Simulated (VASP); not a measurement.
# Zn (P6/mmm) in VASP: notebook

Runs on Zn. Level: PBE. Tasks: relaxation of cell and atoms.

All numbers are computed with VASP 6.6.1; they aren't measurements. Logs are shortened: lines on timing, memory, paths and dates and some standing lists are left out, and cuts for length are marked.

## 1. The cell of the first run

It takes space group P6/mmm (No. 191, hexagonal). Conventional cell: a = 3.934 Å, b = 3.934 Å, c = 2.439 Å, α = 90.00°, β = 90.00°, γ = 120.00°. Zn (site symmetry 6/mmm) has 14 Zn at 2.44 to 2.58 Å within 3.2 Å. Zn (site symmetry -6m2) has 11 Zn at 2.27 to 2.58 Å within 3.0 Å.

This isn't the form of Zn at room conditions, which is hcp.

## 2. Relaxation of cell and atoms, PBE, target pressure 54 GPa, at which the enthalpy is minimised

Contents of INCAR:

```
PREC = Accurate
ENCUT = 600
EDIFF = 1E-6
ISMEAR = -1
SIGMA = 0.05
LREAL = F
LASPH = T
NELM = 60
ALGO = Normal
ISIF = 3
LWAVE = F
LCHARG = F
GGA = PE
IBRION = 2
NSW = 60
EDIFFG = -0.005
PSTRESS = 540.0
```

Contents of KPOINTS:

```
Automatic mesh
0
Gamma
  9 9 13
```

Contents of POSCAR:

```
Zn
1.0
    3.9335689196      0.0000000000      0.0000000000
   -1.9667844598      3.4065706119      0.0000000000
    0.0000000000      0.0000000000      2.4388127302
Zn
3
Direct
    0.0000000000      0.0000000000      0.0000000000
    0.3333333333      0.6666666667      0.5000000000
    0.6666666667      0.3333333333      0.5000000000
```

Potentials or basis: VASP PAW PBE potentials, release 64 (Zn).

On the command line:

```console
$ cat potpaw_PBE.64/Zn/POTCAR > POTCAR
$ mpirun -np 1 vasp_std > vasp.out
```

OUTCAR:

```text
PREC = Accurate
   ENCUT = 600
   EDIFF = 1E-6
   ISMEAR = -1
   LREAL = F
   LASPH = T
   NELM = 60
   ISIF = 3
   GGA = PE
   IBRION = 2
   NSW = 60
   EDIFFG = -0.005
   PSTRESS = 540.0

 ion  position               nearest neighbor table
   1  0.000  0.000  0.000-   2 2.58   3 2.58   2 2.58   3 2.58   2 2.58   2 2.58   3 2.58   3 2.58
                             3 2.58   3 2.58   2 2.58   2 2.58
   2  0.333  0.667  0.500-   3 2.27   3 2.27   3 2.27   1 2.58   1 2.58   1 2.58   1 2.58   1 2.58
                             1 2.58
   3  0.667  0.333  0.500-   2 2.27   2 2.27   2 2.27   1 2.58   1 2.58   1 2.58   1 2.58   1 2.58
                             1 2.58

  LATTYP: Found a hexagonal cell.
 ALAT       =     3.9335689196
 C/A-ratio  =     0.6200000000

  Lattice vectors:

 A1 = (   3.9335689196,   0.0000000000,   0.0000000000)
 A2 = (  -1.9667844598,   3.4065706119,   0.0000000000)
 A3 = (   0.0000000000,   0.0000000000,   2.4388127302)

Analysis of symmetry for initial positions (statically):
=====================================================================
 Subroutine PRICEL returns:
 Original cell was already a primitive cell.

 Routine SETGRP: Setting up the symmetry group for a
 hexagonal supercell.

 Subroutine GETGRP returns: Found 24 space group operations
 (whereof 24 operations were pure point group operations)
 out of a pool of 24 trial point group operations.

The static configuration has the point symmetry D_6h.

Analysis of symmetry for dynamics (positions and initial velocities):
=====================================================================
 Subroutine PRICEL returns:
 Original cell was already a primitive cell.

 Routine SETGRP: Setting up the symmetry group for a
 hexagonal supercell.

 Subroutine GETGRP returns: Found 24 space group operations
 (whereof 24 operations were pure point group operations)
 out of a pool of 24 trial point group operations.

The dynamic configuration has the point symmetry D_6h.

 Subroutine INISYM returns: Found 24 space group operations
 (whereof 24 operations are pure point group operations),
 and found     1 'primitive' translations

----------------------------------------------------------------------------------------

                                     Primitive cell

  volume of cell :      32.6800

  direct lattice vectors                    reciprocal lattice vectors
     3.933568920  0.000000000  0.000000000     0.254222062  0.146775176  0.000000000
    -1.966784460  3.406570612  0.000000000     0.000000000  0.293550351  0.000000000
     0.000000000  0.000000000  2.438812730     0.000000000  0.000000000  0.410035583

  length of vectors
     3.933568920  3.933568920  2.438812730     0.293550351  0.293550351  0.410035583

  position of ions in fractional coordinates (direct lattice)
     0.000000000  0.000000000  0.000000000
     0.333333333  0.666666667  0.500000000
     0.666666667  0.333333333  0.500000000

  ion indices of the primitive-cell ions
   primitive index   ion index
                 1           1
                 2           2
                 3           3

----------------------------------------------------------------------------------------

 KPOINTS: Automatic mesh

Automatic generation of k-mesh.
 Grid dimensions read from file:
 generate k-points for:    9    9   13

 Generating k-lattice:

  Cartesian coordinates                     Fractional coordinates (reciprocal lattice)
     0.028246896  0.016308353  0.000000000     0.111111111  0.000000000  0.000000000
     0.000000000  0.032616706  0.000000000     0.000000000  0.111111111  0.000000000
     0.000000000  0.000000000  0.031541199     0.000000000  0.000000000  0.076923077

  Length of vectors
     0.032616706  0.032616706  0.031541199

  Shift w.r.t. Gamma in fractional coordinates (k-lattice)
     0.000000000  0.000000000  0.000000000

 Subroutine IBZKPT returns following result:
 ===========================================

 Found     84 irreducible k-points:

 Following reciprocal coordinates:
            Coordinates               Weight
  0.000000  0.000000  0.000000      1.000000
  0.111111 -0.000000  0.000000      6.000000
  0.222222 -0.000000  0.000000      6.000000
  0.333333  0.000000  0.000000      6.000000
  0.444444 -0.000000  0.000000      6.000000
  0.111111  0.111111  0.000000      6.000000
[... 16 lines left out ...]
  0.333333  0.222222  0.076923     24.000000
  0.333333  0.333333  0.076923      4.000000
 [... further k-points ...]
   k-points           NKPTS =     84   k-points in BZ     NKDIM =     84   number of bands    NBANDS=     22
   number of dos      NEDOS =    301   number of ions     NIONS =      3
   total plane-waves  NPLWV =  20480
   dimension x,y,z NGX =    32 NGY =   32 NGZ =   20
   dimension x,y,z NGXF=    64 NGYF=   64 NGZF=   40
   ions per type =               3
   NGX,Y,Z   is equivalent  to a cutoff of  13.52, 13.52, 13.63 a.u.
   NGXF,Y,Z  is equivalent  to a cutoff of  27.05, 27.05, 27.27 a.u.
 SYSTEM =  unknown system
   PREC   = accura    normal or accurate (medium, high low for compatibility)
   ISTART =      0    job   : 0-new  1-cont  2-samecut
   ICHARG =      2    charge: 1-file 2-atom 10-const
   ISPIN  =      1    spin polarized calculation?
   LNONCOLLINEAR =      F non collinear calculations
   LSORBIT =      F    spin-orbit coupling
   LASPH  =      T    aspherical Exc in radial PAW
   ENCUT  =  600.0 eV  44.10 Ry    6.64 a.u.   7.86  7.86  4.87*2*pi/ulx,y,z
   NELM   =     60;   NELMIN=  2; NELMDL= -5     # of ELM steps
   EDIFF  = 0.1E-05   stopping-criterion for ELM
   LREAL  =      F    real-space projection
   EDIFFG = -.5E-02   stopping-criterion for IOM
   NSW    =     60    number of steps for IOM
   IBRION =      2    ionic relax: 0-MD 1-quasi-New 2-CG
   NFREE  =      1    steps in history (QN), initial steepest desc. (CG)
   ISIF   =      3    stress and relaxation
   ISYM   =      2    0-nonsym 1-usesym 2-fastsym
   POTIM  = 0.5000    time-step for ionic-motion
   TEBEG  =    0.0;   TEEND  =   0.0 temperature during run
   PSTRESS=  540.0 pullay stress
   NELECT =      36.0000    total number of electrons
   NUPDOWN=      -1.0000    fix difference up-down
   EMIN   =  10.00;   EMAX   =-10.00  energy-range for DOS
   EFERMI =   0.00;   METHOD = LEGACY
   ISMEAR =    -1;   SIGMA  =   0.05  broadening in eV -4-tet -1-fermi 0-gaus
   EFERMI_NEDOS =   21; number of points for ismear=-14 and -15
   IALGO  =     38    algorithm
   IMIX   =      4    mixing-type and parameters
     AMIX     =   0.40;   BMIX     =  1.00
     AMIX_MAG =   1.60;   BMIX_MAG =  1.00
  volume/ion in A,a.u.               =      10.89        73.51
  Fermi-wavevector in a.u.,A,eV,Ry     =   1.690758  3.195069 38.894468  2.858663
  Thomas-Fermi vector in A             =   2.772647
   LORBIT       =      0    0 simple, 1 ext, 2 COOP (PROOUT), +10 PAW based schemes
   GGA     = PE    functional components
   LHFCALC =     F    Hartree Fock is set to
   AEXX    =    0.0000 exact exchange contribution
   IVDW    =     0    specifies the selected vdW correction
   LEPSILON=     F    determine dielectric tensor
   LRPA    =     F    only Hartree local field effects (RPA)
 conjugate gradient relaxation of ions
 non-spin polarized calculation
  energy-cutoff  :      600.00
  volume of cell :       32.68
 maximum number of plane-waves:      1104
 NGX is ok and might be reduce to    32

--------------------------------------- Ionic step        1  -------------------------------------------

 number of electron      35.9999986 magnetization

 Free energy of the ion-electron system (eV)
  ---------------------------------------------------
  ext. energy  EPLUGINS =         0.00000000
  ---------------------------------------------------
  free energy    TOTEN  =        -1.22035111 eV

  energy without entropy =       -1.21357781  energy(sigma->0) =       -1.21696446

------------------------ aborting loop because EDIFF is reached ----------------------------------------

  FORCE on cell =-STRESS in cart. coord.  units (eV):
  Direction    XX          YY          ZZ          XY          YZ          ZX
  --------------------------------------------------------------------------------------
  -------------------------------------------------------------------------------------
  Total       12.5782323     12.5782323     11.3520094     -0.0000000      0.0000000      0.0000000
  in kB      616.6625600    616.6625600    556.5455483     -0.0000000      0.0000000      0.0000000
  external PRESSURE =      56.6235561 kB  Pullay stress =     540.0000000 kB
[... 24 lines left out ...]
  enthalpy is  TOTEN    =         9.7941743207 eV   P V=       11.0145254315

--------------------------------------- Ionic step        2  -------------------------------------------

 number of electron      36.0000000 magnetization

 E-fermi :   5.9261     XC(G=0): -13.0980

 val. band max:        5.9103988324   @ k =   0.1111  -0.0000   0.3077
 cond. band min:       6.0228661740   @ k =   0.2222  -0.0000   0.1538
 fundamental gap:      0.1124673416
 Fermi energy:         5.9261099468

 k-point     1 :       0.0000    0.0000    0.0000
  band No.  band energies     occupation
      1      -7.4691      2.00000
      2      -4.3088      2.00000
      3      -3.4839      2.00000
      4      -3.4523      2.00000
      5      -3.4523      2.00000
      6      -3.3588      2.00000
[... 574 lines left out ...]
      6      -3.4900      2.00000
[... 14 lines left out ...]
     21      11.1563      0.00000
     22      19.5229      0.00000

 [... further k-points ...]
[... 5 lines left out ...]
  --------------------------------------------------------------------------------------
  -------------------------------------------------------------------------------------
  Total        9.5463343      9.5463343      9.2284838     -0.0000000      0.0000000      0.0000000
  in kB      442.9378371    442.9378371    428.1899777     -0.0000000      0.0000000      0.0000000
  external PRESSURE =    -101.9781160 kB  Pullay stress =     540.0000000 kB
[... 219 lines left out ...]
  enthalpy is  TOTEN    =         9.7722328589 eV   P V=       11.2116421281

--------------------------------------- Ionic step        8  -------------------------------------------

 number of electron      35.9999983 magnetization

 Free energy of the ion-electron system (eV)
  ---------------------------------------------------
  ext. energy  EPLUGINS =         0.00000000
  ---------------------------------------------------
  free energy    TOTEN  =        -1.44561985 eV

  energy without entropy =       -1.44172933  energy(sigma->0) =       -1.44367459

 E-fermi :   6.3379     XC(G=0): -13.3143

 val. band max:        6.3099297275   @ k =   0.4444  -0.0000   0.2308
 cond. band min:       6.4398969283   @ k =   0.2222  -0.0000   0.1538
 fundamental gap:      0.1299672008
 Fermi energy:         6.3379264175

 k-point     1 :       0.0000    0.0000    0.0000
  band No.  band energies     occupation
      1      -7.4851      2.00000
      2      -4.1924      2.00000
      3      -3.3245      2.00000
      4      -3.2813      2.00000
      5      -3.2813      2.00000
      6      -3.1892      2.00000
[... 574 lines left out ...]
      6      -3.3227      2.00000
[... 14 lines left out ...]
     21      11.6267      0.00000
     22      20.3573      0.00000

 [... further k-points ...]
[... 5 lines left out ...]
  --------------------------------------------------------------------------------------
  -------------------------------------------------------------------------------------
  Total       11.2093648     11.2093648     11.2051922     -0.0000000      0.0000000      0.0000000
  in kB      539.5913116    539.5913116    539.3904544     -0.0000000      0.0000000      0.0000000
  external PRESSURE =      -0.4756408 kB  Pullay stress =     540.0000000 kB
[... 18 lines left out ...]
  FREE ENERGIE OF THE ION-ELECTRON SYSTEM (eV)
  ---------------------------------------------------
  free  energy   TOTEN  =        -1.4456198487 eV

  energy  without entropy=       -1.4417293280  energy(sigma->0) =       -1.44367459

  enthalpy is  TOTEN    =         9.7722349255 eV   P V=       11.2178547742

 reached required accuracy - stopping structural energy minimisation
```

Run time: 2 min. Hardware: 1 thread of Intel Xeon 6975P-C (Granite Rapids), shared host; peak memory 0.19 GiB.

What came out:

```
Free energy                                                : -1.4456 eV
Relaxed volume                                             : 11.09 Å³/atom
Relaxed cell                                               : a = 3.990 Å, b = 3.990 Å, c = 2.414 Å, α = 90.00°, β = 90.00°, γ = 120.00°
Space group after relaxing (to 0.1 Å)                      : P6/mmm (No. 191)
Energy change on relaxing (the run minimises the enthalpy) : -75.1 meV/atom
Ionic steps                                                : 8
Pressure after relaxing                                    : 54.0 GPa
Band gap on the k mesh                                     : zero (bands 18 and 19 overlap by 5.29 eV)
```

Step by step:
```tsv
step	energy change (eV)	largest force (eV/Å)	pressure (GPa)	volume (Å³)
1	0.0000	0.0000	59.66	32.68
2	-0.6037	0.0000	43.80	34.53
3	-0.2607	0.0000	53.03	33.41
4	-0.2406	0.0000	53.45	33.33
5	-0.2388	0.0000	53.55	33.32
6	-0.1940	0.0000	54.90	33.19
7	-0.2191	0.0000	54.21	33.26
8	-0.2253	0.0000	53.95	33.28
```

Final structure:
```cif
data_structure
_symmetry_space_group_name_H-M 'P 1'
_symmetry_Int_Tables_number 1
_cell_length_a 3.9897
_cell_length_b 3.9897
_cell_length_c 2.4145
_cell_angle_alpha 90.000
_cell_angle_beta 90.000
_cell_angle_gamma 120.000
_cell_volume 33.28
loop_
_atom_site_label
_atom_site_type_symbol
_atom_site_fract_x
_atom_site_fract_y
_atom_site_fract_z
_atom_site_occupancy
Zn1 Zn 0.00000 0.00000 0.00000 1
Zn2 Zn 0.33333 0.66667 0.50000 1
Zn3 Zn 0.66667 0.33333 0.50000 1
```

Caveat: the cell is relaxed towards a set pressure, so the run minimises the enthalpy, not the energy.

## 3. Relaxation of cell and atoms, PBE, target pressure 54 GPa, at which the enthalpy is minimised

This run uses another cell than the first one, of 11.05 Å³/atom.

Contents of INCAR:

```
PREC = Accurate
ENCUT = 600
EDIFF = 1E-6
ISMEAR = -1
SIGMA = 0.05
LREAL = False
LASPH = True
NELM = 100
ALGO = Normal
ISIF = 3
LWAVE = False
LCHARG = False
GGA = PE
IBRION = 2
NSW = 32
EDIFFG = -0.005
PSTRESS = 540.0
```

KPOINTS is that of step 2.

Contents of POSCAR:

```
Zn
1.0
    3.9840595150      0.0000000000      0.0000000000
   -1.9920297575      3.4502967502      0.0000000000
    0.0000000000      0.0000000000      2.4121586852
Zn
3
Direct
    0.0000000000      0.0000000000      0.0000000000
    0.3333333333      0.6666666667      0.5000000000
    0.6666666667      0.3333333333      0.5000000000
```

Potentials or basis: VASP PAW PBE potentials, release 64 (Zn).

On the command line:

```console
$ cat potpaw_PBE.64/Zn/POTCAR > POTCAR
$ mpirun -np 1 vasp_std > vasp.out
```

OUTCAR:

```text
PREC = Accurate
   ENCUT = 600
   EDIFF = 1E-6
   ISMEAR = -1
   LREAL = False
   LASPH = True
   NELM = 100
   ISIF = 3
   GGA = PE
   IBRION = 2
   NSW = 32
   EDIFFG = -0.005
   PSTRESS = 540.0

 ion  position               nearest neighbor table
   1  0.000  0.000  0.000-   2 2.60   3 2.60   2 2.60   3 2.60   3 2.60   3 2.60   2 2.60   2 2.60
                             3 2.60   3 2.60   2 2.60   2 2.60
   2  0.333  0.667  0.500-   3 2.30   3 2.30   3 2.30   1 2.60   1 2.60   1 2.60   1 2.60   1 2.60
                             1 2.60
   3  0.667  0.333  0.500-   2 2.30   2 2.30   2 2.30   1 2.60   1 2.60   1 2.60   1 2.60   1 2.60
                             1 2.60

[... 197 lines left out ...]
  external PRESSURE =      10.2010632 kB  Pullay stress =     540.0000000 kB
[... 143 lines left out ...]
--------------------------------------- Ionic step        5  -------------------------------------------

 number of electron      35.9999983 magnetization

 Free energy of the ion-electron system (eV)
  ---------------------------------------------------
  ext. energy  EPLUGINS =         0.00000000
  ---------------------------------------------------
  free energy    TOTEN  =        -1.44143534 eV

  energy without entropy =       -1.43754403  energy(sigma->0) =       -1.43948968

 E-fermi :   6.3425     XC(G=0): -13.3167

 val. band max:        6.3148152710   @ k =   0.4444   0.0000   0.2308
 cond. band min:       6.4448096524   @ k =   0.2222   0.0000   0.1538
 fundamental gap:      0.1299943814
 Fermi energy:         6.3424712777

 k-point     1 :       0.0000    0.0000    0.0000
  band No.  band energies     occupation
      1      -7.4853      2.00000
      2      -4.1911      2.00000
      3      -3.3225      2.00000
      4      -3.2794      2.00000
      5      -3.2794      2.00000
      6      -3.1873      2.00000
[... 589 lines left out ...]
     21      11.6323      0.00000
     22      20.3691      0.00000

 [... further k-points ...]
[... 5 lines left out ...]
  --------------------------------------------------------------------------------------
  -------------------------------------------------------------------------------------
  Total       11.2250422     11.2250422     11.2187198      0.0000000     -0.0000000     -0.0000000
  in kB      540.5605263    540.5605263    540.2560602      0.0000000     -0.0000000     -0.0000000
  external PRESSURE =       0.4590376 kB  Pullay stress =     540.0000000 kB
[... 22 lines left out ...]
  energy  without entropy=       -1.4375440290  energy(sigma->0) =       -1.43948968

  enthalpy is  TOTEN    =         9.7719671844 eV   P V=       11.2134025245

 reached required accuracy - stopping structural energy minimisation
```

OSZICAR:

```text
N       E                     dE             d eps       ncg     rms          rms(c)
DAV:   1     0.197491710584E+03    0.19749E+03   -0.20580E+04  3904   0.316E+03
DAV:   2     0.667746442462E+01   -0.19081E+03   -0.18649E+03  3714   0.412E+02
DAV:   3    -0.193703753265E+01   -0.86145E+01   -0.85751E+01  4020   0.106E+02
DAV:   4    -0.199235603560E+01   -0.55319E-01   -0.55311E-01  4062   0.898E+00
[... 34 lines left out ...]
       N       E                     dE             d eps       ncg     rms          rms(c)
DAV:   1    -0.144144903571E+01   -0.46410E-03   -0.29207E-04  4350   0.164E-01    0.243E-02
DAV:   2    -0.144144010022E+01    0.89355E-05   -0.14410E-05  4148   0.892E-02    0.143E-02
DAV:   3    -0.144143541994E+01    0.46803E-05   -0.50939E-06  3922   0.618E-02    0.338E-03
DAV:   4    -0.144143534013E+01    0.79807E-07   -0.10379E-06  2152   0.373E-02
   5 F= 0.97719672E+01 E0= 0.97739128E+01  d E =-.218625E-05
```

CONTCAR:

```text
Zn
   1.00000000000000
     3.9891641900390620    0.0000000000000000    0.0000000000000000
    -1.9945820950195310    3.4547175284712752    0.0000000000000000
     0.0000000000000000   -0.0000000000000000    2.4141251442130622
  Zn
     3
Direct
     1.0000000000000000    0.0000000000000000    0.0000000000000000
     0.3333333332999970    0.6666666667000030    0.5000000000000000
     0.6666666667000030    0.3333333332999970    0.5000000000000000

  0.00000000E+00  0.00000000E+00  0.00000000E+00
  0.00000000E+00  0.00000000E+00  0.00000000E+00
  0.00000000E+00  0.00000000E+00  0.00000000E+00
```

Run time: 62 s. Hardware: 1 thread of Intel Xeon 6975P-C (Granite Rapids), shared host; peak memory 0.19 GiB.

Results:

- Free energy: -1.4414 eV
- Relaxed volume: 11.09 Å³/atom
- Relaxed cell: a = 3.989 Å, b = 3.989 Å, c = 2.414 Å, α = 90.00°, β = 90.00°, γ = 120.00°
- Space group after relaxing (to 0.1 Å): P6/mmm (No. 191)
- Energy change on relaxing (the run minimises the enthalpy): -12.7 meV/atom
- Ionic steps: 5
- Pressure after relaxing: 54.0 GPa
- Band gap on the k mesh: zero (bands 18 and 19 overlap by 5.29 eV)

The path:
```tsv
step	energy change (eV)	largest force (eV/Å)	pressure (GPa)	volume (Å³)
1	0.0000	0.0000	55.02	33.16
2	-0.1132	0.0000	52.02	33.50
3	-0.0385	0.0000	53.98	33.27
4	-0.0377	0.0000	54.08	33.27
5	-0.0381	0.0000	54.05	33.27
```

Final structure:
```
Zn
1.0
     3.98916    0.00000    0.00000
    -1.99458    3.45472    0.00000
     0.00000    0.00000    2.41413
Zn
3
Cartesian
  3.9892 0.0000 0.0000
  0.0000 2.3031 1.2071
  1.9946 1.1516 1.2071
```

Caveat: the cell is relaxed towards a set pressure, so the run minimises the enthalpy, not the energy.

The gap in the log of VASP goes by the Fermi energy; the results here count the filled bands.